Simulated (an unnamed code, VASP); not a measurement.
Two plane-wave programs on NaCl

```
CELL_PARAMETERS angstrom
0.00000 2.83175 2.94502
2.83175 0.00000 2.94502
2.83175 2.83175 0.00000
ATOMIC_POSITIONS crystal
Na 0.00000 0.00000 0.00000
Cl 0.50000 0.50000 0.50000
```

Change from the starting cell: strain +0.000 along x and y, +0.040 along z, atoms carried along.

Alike in both runs: task single point; functional PBEsol; k mesh 8 × 8 × 8; occupations gaussian, width 0.05 eV; no spin polarisation.

```csv
,VASP,unnamed code
version,VASP 6.6.1,unnamed code
potentials or method,"VASP PAW PBE potentials, release 64 (Na_pv, Cl)","scalar-relativistic, plane waves, PAW"
plane-wave cutoff (eV),520,420
valence electrons in the cell,14,16
```

```tsv
	VASP	unnamed code	unnamed code less VASP
gap on the k mesh at the Fermi level (eV)	4.73	4.74	+0.003
least direct gap on the mesh (eV)	4.73	4.74	+0.003
pressure (GPa)	-1.5	-1.5	-0.01
traceless stress, the component that is largest in VASP (GPa)	-0.69	-0.67	+0.015
```

VASP's potentials were made for PBE, not for PBEsol. With one functional, cell and mesh, what is left measures potentials, basis and numerics. VASP's potentials hold 14 valence electrons a cell and the unnamed code's 16, so a difference there can come from the potentials and not from the codes.

Cost of the runs:

|  | VASP | unnamed code |
| --- | --- | --- |
| wall time | not given | 2.3 s |
| run on | 1 core | 1 thread |
| processor | AMD EPYC 9R45 (Zen 5) | not recorded |
| launch command | `mpirun -np 1 vasp_std > vasp.out` | `dft run input.yaml --threads 1 --pin off --max-ram 1228MiB --backend cpu --events-out ev --progress --plain --runs-dir out` |

Each time is that of a single run on a shared host, so it is rough. A run may also have computed things that aren't shown. The unnamed code was a development build. These times show the scale of the cost.
